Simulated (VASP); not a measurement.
# Y2F (P4_2/mnm) in VASP: a series of runs

The runs below take Y2F through single point, with PBE.

All numbers are computed with VASP 6.6.1; they aren't measurements. Logs are shortened: lines on timing, memory, paths and dates and some standing lists are left out, and cuts for length are marked.

## Step 1: The cell of the first run

The structure is tetragonal, space group P4_2/mnm (No. 136). The conventional cell has a = 5.974 Å, b = 5.974 Å, c = 3.773 Å, α = 90.00°, β = 90.00°, γ = 90.00°. Within 3.3 Å of Y (site symmetry m2m) lie 3 F at 2.47 to 2.58 Å. Within 3.3 Å of F (site symmetry mmm) lie 6 Y at 2.47 to 2.58 Å.

The cell was generated, and may not be a known phase.

## Step 2: Single point, PBE

File INCAR:

```
SYSTEM = Y2F
PREC     = Accurate       ! precision mode
ENCUT    = 600            ! plane-wave cutoff, eV
EDIFF    = 1E-6           ! SCF threshold, eV
ISMEAR   = 0              ! smearing method
SIGMA    = 0.2            ! smearing width, eV
LREAL    = .False.        ! projectors in reciprocal space
LASPH    = .True.         ! aspherical terms in the spheres
NELM     = 120            ! most SCF steps
ALGO     = Normal         ! electronic algorithm
ISIF     = 2              ! what is computed and relaxed
LWAVE    = .False.        ! write WAVECAR
LCHARG   = .True.         ! write CHGCAR
GGA      = PE             ! functional
LELF     = .True.         ! ELF
LVHAR    = .True.       
NBANDS   = 38             ! bands
GGA_COMPAT= .False.
```

File KPOINTS:

```
Automatic mesh
0
Gamma
  3 3 5
  0 0 0
```

File POSCAR:

```
Y2F
1.0
    5.9735885715      0.0000000000      0.0000000000
    0.0000000000      5.9735885715      0.0000000000
    0.0000000000      0.0000000000      3.7730082616
Y F
4 2
Direct
    0.2924538374      0.2924538374      0.0000000000
    0.2075461626      0.7924538374      0.5000000000
    0.7075461626      0.7075461626      0.0000000000
    0.7924538374      0.2075461626      0.5000000000
    0.0000000000      0.0000000000      0.0000000000
    0.5000000000      0.5000000000      0.5000000000
```

Potentials or basis: VASP PAW PBE potentials, release 64 (Y_sv, F).

The run is started by

```bash
$ cat potpaw_PBE.64/Y_sv/POTCAR potpaw_PBE.64/F/POTCAR > POTCAR
$ mpirun -np 1 vasp_std > vasp.out
```

OUTCAR:

```text
SYSTEM = Y2F
   PREC = Accurate
   ENCUT = 600
   EDIFF = 1E-6
   ISMEAR = 0
   LREAL = .False.
   LASPH = .True.
   NELM = 120
   ISIF = 2
   GGA = PE

 ion  position               nearest neighbor table
   1  0.292  0.292  0.000-   5 2.47   6 2.58   6 2.58   3 3.51   4 3.57   2 3.57   4 3.57   2 3.57
                             2 3.57   2 3.57   4 3.57   4 3.57   3 4.28   3 4.28
   2  0.208  0.792  0.500-   6 2.47   5 2.58   5 2.58   4 3.51   1 3.57   1 3.57   3 3.57   3 3.57
                             1 3.57   1 3.57   3 3.57   3 3.57   4 4.28   4 4.28
   3  0.708  0.708  0.000-   5 2.47   6 2.58   6 2.58   1 3.51   4 3.57   2 3.57   4 3.57   2 3.57
                             4 3.57   4 3.57   2 3.57   2 3.57   1 4.28   1 4.28
   4  0.792  0.208  0.500-   6 2.47   5 2.58   5 2.58   2 3.51   3 3.57   1 3.57   3 3.57   1 3.57
                             3 3.57   3 3.57   1 3.57   1 3.57   2 4.28   2 4.28
   5  0.000  0.000  0.000-   1 2.47   3 2.47   2 2.58   4 2.58   2 2.58   4 2.58
   6  0.500  0.500  0.500-   2 2.47   4 2.47   3 2.58   1 2.58   1 2.58   3 2.58

  LATTYP: Found a simple tetragonal cell.
 ALAT       =     5.9735885715
 C/A-ratio  =     0.6316150194

  Lattice vectors:

 A1 = (   5.9735885715,   0.0000000000,   0.0000000000)
 A2 = (   0.0000000000,   5.9735885715,   0.0000000000)
 A3 = (   0.0000000000,   0.0000000000,   3.7730082616)

Analysis of symmetry for initial positions (statically):
=====================================================================
 Subroutine PRICEL returns:
 Original cell was already a primitive cell.

 Routine SETGRP: Setting up the symmetry group for a
 simple tetragonal supercell.

 Subroutine GETGRP returns: Found 16 space group operations
 (whereof  8 operations were pure point group operations)
 out of a pool of 16 trial point group operations.

The static configuration has the point symmetry D_2h.
 The point group associated with its full space group is D_4h.

Analysis of symmetry for dynamics (positions and initial velocities):
=====================================================================
 Subroutine PRICEL returns:
 Original cell was already a primitive cell.

 Routine SETGRP: Setting up the symmetry group for a
 simple tetragonal supercell.

 Subroutine GETGRP returns: Found 16 space group operations
 (whereof  8 operations were pure point group operations)
 out of a pool of 16 trial point group operations.

The dynamic configuration has the point symmetry D_2h.
 The point group associated with its full space group is D_4h.

 Subroutine INISYM returns: Found 16 space group operations
 (whereof  8 operations are pure point group operations),
 and found     1 'primitive' translations
[... 93 lines left out ...]
   ISIF   =      2    stress and relaxation
   ISYM   =      2    0-nonsym 1-usesym 2-fastsym
   POTIM  = 0.5000    time-step for ionic-motion
   TEBEG  =    0.0;   TEEND  =   0.0 temperature during run
   PSTRESS=    0.0 pullay stress
   NELECT =      58.0000    total number of electrons
   NUPDOWN=      -1.0000    fix difference up-down
   EMIN   =  10.00;   EMAX   =-10.00  energy-range for DOS
   EFERMI =   0.00;   METHOD = LEGACY
   ISMEAR =     0;   SIGMA  =   0.20  broadening in eV -4-tet -1-fermi 0-gaus
   EFERMI_NEDOS =   21; number of points for ismear=-14 and -15
   IALGO  =     38    algorithm
   IMIX   =      4    mixing-type and parameters
     AMIX     =   0.40;   BMIX     =  1.00
     AMIX_MAG =   1.60;   BMIX_MAG =  1.00
  volume/ion in A,a.u.               =      22.44       151.43
  Fermi-wavevector in a.u.,A,eV,Ry     =   1.236416  2.336488 20.799568  1.528725
  Thomas-Fermi vector in A             =   2.371026
   LORBIT       =      0    0 simple, 1 ext, 2 COOP (PROOUT), +10 PAW based schemes
   GGA     = PE    functional components
   LHFCALC =     F    Hartree Fock is set to
   AEXX    =    0.0000 exact exchange contribution
   IVDW    =     0    specifies the selected vdW correction
   LEPSILON=     F    determine dielectric tensor
   LRPA    =     F    only Hartree local field effects (RPA)
 non-spin polarized calculation
 Gauss-broadening in eV      SIGMA  =   0.20
  energy-cutoff  :      600.00
  volume of cell :      134.64
 maximum number of plane-waves:      4521
 NGX is ok and might be reduce to    48

 number of electron      58.0000013 magnetization

 Free energy of the ion-electron system (eV)
  ---------------------------------------------------
  ext. energy  EPLUGINS =         0.00000000
  ---------------------------------------------------
  free energy    TOTEN  =       -38.52353334 eV

  energy without entropy =      -38.43093907  energy(sigma->0) =      -38.47723620

 E-fermi :   4.0311     XC(G=0):  -9.9336

 val. band max:        3.9725478187   @ k =   0.0000   0.0000   0.2000
 cond. band min:       4.0828986446   @ k =   0.0000   0.0000   0.0000
 fundamental gap:      0.1103508259
 Fermi energy:         4.0311045044

 k-point     1 :       0.0000    0.0000    0.0000
  band No.  band energies     occupation
      1     -39.0178      2.00000
      2     -38.9495      2.00000
      3     -38.9495      2.00000
      4     -38.9200      2.00000
      5     -22.8618      2.00000
      6     -22.4804      2.00000
[... 358 lines left out ...]
     37       6.9574      0.00000
     38       7.1407      0.00000

------------------------ aborting loop because EDIFF is reached ----------------------------------------

  FORCE on cell =-STRESS in cart. coord.  units (eV):
  Direction    XX          YY          ZZ          XY          YZ          ZX
  --------------------------------------------------------------------------------------
  -------------------------------------------------------------------------------------
  Total       -0.0499748     -0.0499748      0.1010036     -0.0000000      0.0000000      0.0000000
  in kB       -0.5947069     -0.5947069      1.2019569     -0.0000000      0.0000000      0.0000000
  external PRESSURE =       0.0041810 kB  Pullay stress =       0.0000000 kB

 VOLUME and BASIS-vectors are now :
 -----------------------------------------------------------------------------
  energy-cutoff  :      600.00
  volume of cell :      134.64
      direct lattice vectors                 reciprocal lattice vectors
     5.973588571  0.000000000  0.000000000     0.167403561  0.000000000  0.000000000
     0.000000000  5.973588571  0.000000000     0.000000000  0.167403561  0.000000000
     0.000000000  0.000000000  3.773008262     0.000000000  0.000000000  0.265040501

 POSITION                                       TOTAL-FORCE (eV/Angst)
 -----------------------------------------------------------------------------------
      1.74700      1.74700      0.00000        -0.010331     -0.010331     -0.000000
      1.23980      4.73379      1.88650         0.010331     -0.010331     -0.000000
      4.22659      4.22659      0.00000         0.010331      0.010331      0.000000
      4.73379      1.23980      1.88650        -0.010331      0.010331      0.000000
      0.00000      0.00000      0.00000        -0.000000     -0.000000      0.000000
      2.98679      2.98679      1.88650        -0.000000     -0.000000      0.000000
 -----------------------------------------------------------------------------------
    total drift:                                0.000000     -0.000000     -0.000000

  FREE ENERGIE OF THE ION-ELECTRON SYSTEM (eV)
  ---------------------------------------------------
  free  energy   TOTEN  =       -38.5235333422 eV

  energy  without entropy=      -38.4309390668  energy(sigma->0) =      -38.47723620
```

OSZICAR:

```text
N       E                     dE             d eps       ncg     rms          rms(c)
DAV:   1     0.380963834976E+03    0.38096E+03   -0.31895E+04   684   0.165E+03
DAV:   2    -0.414378427955E+01   -0.38511E+03   -0.37402E+03   794   0.390E+02
DAV:   3    -0.377049107889E+02   -0.33561E+02   -0.32650E+02   984   0.817E+01
DAV:   4    -0.406056539365E+02   -0.29007E+01   -0.28855E+01  1080   0.196E+01
DAV:   5    -0.406860330846E+02   -0.80379E-01   -0.80320E-01   900   0.313E+00    0.467E+01
DAV:   6    -0.387123557340E+02    0.19737E+01   -0.70175E+00   750   0.123E+01    0.318E+01
DAV:   7    -0.385329704726E+02    0.17939E+00   -0.24976E+00   898   0.694E+00    0.523E+00
DAV:   8    -0.385289292868E+02    0.40412E-02   -0.20266E-01   880   0.193E+00    0.152E+00
DAV:   9    -0.385233639408E+02    0.55653E-02   -0.56654E-02   846   0.121E+00    0.355E-01
DAV:  10    -0.385235894323E+02   -0.22549E-03   -0.47088E-03   896   0.330E-01    0.168E-01
DAV:  11    -0.385235261884E+02    0.63244E-04   -0.29715E-04   868   0.847E-02    0.533E-02
DAV:  12    -0.385235364363E+02   -0.10248E-04   -0.39443E-05   834   0.386E-02    0.191E-02
DAV:  13    -0.385235340634E+02    0.23730E-05   -0.54384E-06   676   0.129E-02    0.437E-03
DAV:  14    -0.385235333422E+02    0.72112E-06   -0.75351E-07   492   0.572E-03
   1 F= -.38523533E+02 E0= -.38477236E+02  d E =-.925943E-01
```

It took 88 s on 1 thread of Intel Xeon 8481C, shared host; peak memory 0.27 GiB.

What came out:

| Quantity | Value |
| --- | --- |
| Free energy | -38.5235 eV |
| Pressure | 0.0 GPa |
| Largest force | 0.015 eV/Å |
| Band gap on the k mesh | zero (bands 29 and 30 overlap by 0.34 eV) |

Forces on the atoms (eV/Å):
```
Y   -0.010 -0.010  0.000
Y    0.010 -0.010  0.000
Y    0.010  0.010  0.000
Y   -0.010  0.010  0.000
F    0.000  0.000  0.000
F    0.000  0.000  0.000
```

## Step 3: Single point, PBE

File INCAR:

```
ALGO = Normal
EDIFF = 1E-6
ENCUT = 600
GGA = PE
GGA_COMPAT = False
ISIF = 2
ISMEAR = 0
LASPH = True
LCHARG = True
LELF = True
LREAL = False
LVHAR = True
LWAVE = False
NBANDS = 38
NELM = 120
PREC = Accurate
SIGMA = 0.2
```

File KPOINTS:

```
k-points
0
Gamma
  3 3 5
```

File POSCAR:

```
Y2F
1.0
    5.9558393937      0.0000000000      0.0000000000
    0.0000000000      5.9558393937      0.0000000000
    0.0000000000      0.0000000000      3.8007402721
Y F
4 2
Direct
    0.2929226189      0.2929226189      0.0000000000
    0.7070773811      0.7070773811      0.0000000000
    0.7929226189      0.2070773811      0.5000000000
    0.2070773811      0.7929226189      0.5000000000
    0.0000000000      0.0000000000      0.0000000000
    0.5000000000      0.5000000000      0.5000000000
```

Potentials or basis: VASP PAW PBE potentials, release 64 (Y_sv, F).

The run is started by

```bash
$ cat potpaw_PBE.64/Y_sv/POTCAR potpaw_PBE.64/F/POTCAR > POTCAR
$ mpirun -np 1 vasp_std > vasp.out
```

OUTCAR:

```text
EDIFF = 1E-6
   ENCUT = 600
   GGA = PE
   ISIF = 2
   ISMEAR = 0
   LASPH = True
   LREAL = False
   NELM = 120
   PREC = Accurate

 ion  position               nearest neighbor table
   1  0.293  0.293  0.000-   5 2.47   6 2.58   6 2.58   2 3.49   4 3.57   3 3.57   4 3.57   3 3.57
                             4 3.57   4 3.57   3 3.57   3 3.57   2 4.27   2 4.27
   2  0.707  0.707  0.000-   5 2.47   6 2.58   6 2.58   1 3.49   4 3.57   3 3.57   4 3.57   3 3.57
                             3 3.57   3 3.57   4 3.57   4 3.57   1 4.27   1 4.27
   3  0.793  0.207  0.500-   6 2.47   5 2.58   5 2.58   4 3.49   1 3.57   1 3.57   2 3.57   2 3.57
                             2 3.57   2 3.57   1 3.57   1 3.57   4 4.27   4 4.27
   4  0.207  0.793  0.500-   6 2.47   5 2.58   5 2.58   3 3.49   1 3.57   1 3.57   2 3.57   2 3.57
                             1 3.57   1 3.57   2 3.57   2 3.57   3 4.27   3 4.27
   5  0.000  0.000  0.000-   1 2.47   2 2.47   3 2.58   4 2.58   3 2.58   4 2.58
   6  0.500  0.500  0.500-   3 2.47   4 2.47   1 2.58   2 2.58   1 2.58   2 2.58

  LATTYP: Found a simple tetragonal cell.
 ALAT       =     5.9558393937
 C/A-ratio  =     0.6381535869

  Lattice vectors:

 A1 = (   5.9558393937,   0.0000000000,   0.0000000000)
 A2 = (   0.0000000000,   5.9558393937,   0.0000000000)
 A3 = (   0.0000000000,   0.0000000000,   3.8007402721)

Analysis of symmetry for initial positions (statically):
=====================================================================
 Subroutine PRICEL returns:
 Original cell was already a primitive cell.

 Routine SETGRP: Setting up the symmetry group for a
 simple tetragonal supercell.

 Subroutine GETGRP returns: Found 16 space group operations
 (whereof  8 operations were pure point group operations)
 out of a pool of 16 trial point group operations.

The static configuration has the point symmetry D_2h.
 The point group associated with its full space group is D_4h.

[... 126 lines left out ...]
  volume/ion in A,a.u.               =      22.47       151.63
  Fermi-wavevector in a.u.,A,eV,Ry     =   1.235851  2.335420 20.780555  1.527328
  Thomas-Fermi vector in A             =   2.370484
   LORBIT       =      0    0 simple, 1 ext, 2 COOP (PROOUT), +10 PAW based schemes
   GGA     = PE    functional components
   LHFCALC =     F    Hartree Fock is set to
   AEXX    =    0.0000 exact exchange contribution
   IVDW    =     0    specifies the selected vdW correction
   LEPSILON=     F    determine dielectric tensor
   LRPA    =     F    only Hartree local field effects (RPA)
 non-spin polarized calculation
 Gauss-broadening in eV      SIGMA  =   0.20
  energy-cutoff  :      600.00
  volume of cell :      134.82
 maximum number of plane-waves:      4539
 NGX is ok and might be reduce to    48

 number of electron      58.0000011 magnetization

 Free energy of the ion-electron system (eV)
  ---------------------------------------------------
  ext. energy  EPLUGINS =         0.00000000
  ---------------------------------------------------
  free energy    TOTEN  =       -38.52166599 eV

  energy without entropy =      -38.43110689  energy(sigma->0) =      -38.47638644

 E-fermi :   4.0205     XC(G=0):  -9.9279

 val. band max:        3.9759681720   @ k =   0.0000   0.0000   0.2000
 cond. band min:       4.0669133549   @ k =   0.0000   0.0000   0.0000
 fundamental gap:      0.0909451828
 Fermi energy:         4.0204855275

 k-point     1 :       0.0000    0.0000    0.0000
  band No.  band energies     occupation
      1     -39.0333      2.00000
      2     -38.9642      2.00000
      3     -38.9642      2.00000
      4     -38.9358      2.00000
      5     -22.8534      2.00000
      6     -22.4718      2.00000
[... 358 lines left out ...]
     37       6.9062      0.00000
     38       7.0997      0.00000

------------------------ aborting loop because EDIFF is reached ----------------------------------------

  FORCE on cell =-STRESS in cart. coord.  units (eV):
  Direction    XX          YY          ZZ          XY          YZ          ZX
  --------------------------------------------------------------------------------------
  -------------------------------------------------------------------------------------
  Total        0.1281377      0.1281377     -0.4659402      0.0000000      0.0000000      0.0000000
  in kB        1.5227663      1.5227663     -5.5371540      0.0000000      0.0000000      0.0000000
  external PRESSURE =      -0.8305405 kB  Pullay stress =       0.0000000 kB

 VOLUME and BASIS-vectors are now :
 -----------------------------------------------------------------------------
  energy-cutoff  :      600.00
  volume of cell :      134.82
      direct lattice vectors                 reciprocal lattice vectors
     5.955839394  0.000000000  0.000000000     0.167902446  0.000000000  0.000000000
     0.000000000  5.955839394  0.000000000     0.000000000  0.167902446  0.000000000
     0.000000000  0.000000000  3.800740272     0.000000000  0.000000000  0.263106639

 POSITION                                       TOTAL-FORCE (eV/Angst)
 -----------------------------------------------------------------------------------
      1.74460      1.74460      0.00000        -0.033184     -0.033184     -0.000000
      4.21124      4.21124      0.00000         0.033184      0.033184      0.000000
      4.72252      1.23332      1.90037        -0.033184      0.033184      0.000000
      1.23332      4.72252      1.90037         0.033184     -0.033184     -0.000000
      0.00000      0.00000      0.00000         0.000000      0.000000      0.000000
      2.97792      2.97792      1.90037         0.000000      0.000000      0.000000
 -----------------------------------------------------------------------------------
    total drift:                                0.000000     -0.000000     -0.000000

  FREE ENERGIE OF THE ION-ELECTRON SYSTEM (eV)
  ---------------------------------------------------
  free  energy   TOTEN  =       -38.5216659923 eV

  energy  without entropy=      -38.4311068882  energy(sigma->0) =      -38.47638644
```

OSZICAR:

```text
N       E                     dE             d eps       ncg     rms          rms(c)
DAV:   1     0.385025793999E+03    0.38503E+03   -0.32135E+04   684   0.166E+03
DAV:   2    -0.328973922845E+01   -0.38832E+03   -0.37674E+03   794   0.393E+02
DAV:   3    -0.381844135644E+02   -0.34895E+02   -0.34179E+02  1040   0.824E+01
DAV:   4    -0.406264387091E+02   -0.24420E+01   -0.24297E+01  1056   0.177E+01
DAV:   5    -0.406947876941E+02   -0.68349E-01   -0.68299E-01   908   0.278E+00    0.466E+01
DAV:   6    -0.387112099646E+02    0.19836E+01   -0.70293E+00   768   0.123E+01    0.317E+01
DAV:   7    -0.385300609771E+02    0.18115E+00   -0.24848E+00   896   0.692E+00    0.530E+00
DAV:   8    -0.385270308871E+02    0.30301E-02   -0.20202E-01   880   0.193E+00    0.152E+00
DAV:   9    -0.385214918720E+02    0.55390E-02   -0.56794E-02   846   0.121E+00    0.360E-01
DAV:  10    -0.385217260944E+02   -0.23422E-03   -0.48097E-03   912   0.335E-01    0.165E-01
DAV:  11    -0.385216593787E+02    0.66716E-04   -0.25697E-04   822   0.805E-02    0.446E-02
DAV:  12    -0.385216680835E+02   -0.87048E-05   -0.33180E-05   840   0.352E-02    0.131E-02
DAV:  13    -0.385216664677E+02    0.16159E-05   -0.41859E-06   722   0.109E-02    0.382E-03
DAV:  14    -0.385216659923E+02    0.47540E-06   -0.49975E-07   504   0.480E-03
   1 F= -.38521666E+02 E0= -.38476386E+02  d E =-.905591E-01
```

stdout:

```text
POSCAR found type information on POSCAR Y F
 POSCAR found :  2 types and       6 ions
 scaLAPACK will be used
 LDA part: xc-table for (Slater+PW92), standard interpolation
 POSCAR, INCAR and KPOINTS ok, starting setup
 FFT: planning ... GRIDC
 FFT: planning ... GRID_SOFT
 FFT: planning ... GRID
 WAVECAR not read
 entering main loop
```

It took 72 s on 1 thread of Intel Xeon 8481C, shared host; peak memory 0.27 GiB.

What came out:

```yaml
Free_energy: -38.5217 eV
Pressure: -0.1 GPa
Largest_force: 0.047 eV/Å
Band_gap_on_the_k_mesh: zero (bands 29 and 30 overlap by 0.35 eV)
```

Forces in eV/Å, atoms in the order of the input:
```
Y   -0.033 -0.033  0.000
Y    0.033  0.033  0.000
Y   -0.033  0.033  0.000
Y    0.033 -0.033  0.000
F    0.000  0.000  0.000
F    0.000  0.000  0.000
```

The gap in the log of VASP goes by the Fermi energy; the results here count the filled bands.